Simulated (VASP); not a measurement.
Here is a VASP 6.6.1 calculation.

File INCAR:

```
PREC = Accurate ; ENCUT = 700
EDIFF = 1E-6 ; ISMEAR = -1
SIGMA = 0.03 ; LREAL = False
LASPH = True ; NELM = 120
ALGO = Normal ; ISIF = 2
LWAVE = False ; LCHARG = False
NBANDS = 20 ; GGA_COMPAT = False
```

Contents of KPOINTS:

```
Automatic mesh
0
Gamma
  11 11 6
```

The input POSCAR:

```
MnO2
1.0
    2.6737290748      0.0000000000      0.0000000000
   -1.3368645374      2.3155173016      0.0000000000
    0.0000000000      0.0000000000      4.3068408523
Mn O
1 2
Direct
    0.0000000000      0.0000000000      0.5000000000
    0.6666666667      0.3333333333      0.2937074300
    0.3333333333      0.6666666667      0.7062925700
```

Potentials or basis: VASP PAW LDA potentials, release 64 (Mn_sv, O).

Launch:

```sh
$ cat potpaw_LDA.64/Mn_sv/POTCAR potpaw_LDA.64/O/POTCAR > POTCAR
$ mpirun -np 1 vasp_std > vasp.out
```

Question: Predict the pressure.

Answer: 35.7 GPa.

Question: Estimate the band gap on the k mesh.

Answer: Zero (an odd number of electrons rules out a gap without spin polarisation).

Question: Predict the largest force.

Answer: 2.798 eV/Å.

Stress tensor (GPa, compression positive):
```
39.17  0.00  0.00
 0.00 39.17  0.00
 0.00  0.00 28.79
```

Caveat: the stress differs along the axes, from 29 to 39 GPa; an odd number of electrons without spin polarisation forces a metal; a magnetic or distorted state may lie lower; the run has no spin polarisation; semilocal functionals often make such compounds metallic where correlation or magnetic order opens a gap, which also shifts bond lengths. Spin polarisation is off, so any magnetic state and its effect on volume and gap are missing.

Timing: the LDA single point behind this (3 atoms in its input) needed 66 s (wall time) on one MPI rank of AMD EPYC 7R13 (Zen 3). The host was shared with other jobs.
